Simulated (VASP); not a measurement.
Here is a VASP 6.6.1 calculation.

The input INCAR:

```
PREC = Accurate
ENCUT = 400
EDIFF = 1E-8
ISMEAR = 0
SIGMA = 0.01
LREAL = F
LASPH = T
NELM = 120
ALGO = Normal
ISIF = 2
LWAVE = F
LCHARG = F
GGA = PE
LEFG = T
NBANDS = 16
GGA_COMPAT = F
```

The input KPOINTS:

```
Automatic mesh
0
Gamma
  8 8 8
```

POSCAR

```
GaAs
1.0
    0.0000000000      2.8194337500      2.8406325000
    2.8194337500      0.0000000000      2.8406325000
    2.8194337500      2.8194337500      0.0000000000
Ga As
1 1
Direct
    0.0000000000      0.0000000000      0.0000000000
    0.2500000000      0.2500000000      0.2500000000
```

Potentials or basis: VASP PAW PBE potentials, release 64 (Ga_d, As).

Launch:

```bash
$ cat potpaw_PBE.64/Ga_d/POTCAR potpaw_PBE.64/As/POTCAR > POTCAR
$ mpirun -np 1 vasp_std > vasp.out
```

(1) What does it give for the pressure?

(2) Predict the band gap on the k mesh.

## Answers

(1) 3.3 GPa.

(2) 0.51 eV.

Caveat: the cell stands under pressure; semilocal functionals underestimate gaps, and a narrow one can read as zero; without QUAD_EFG the Cq values of the log hold for a quadrupole moment of 1 mb, not for the nuclei.

Run time: the VASP run behind this (2 atoms in its input) needed 32 s (wall time) on one MPI rank of Intel Xeon 8481C. The host was shared, so the time is rough.
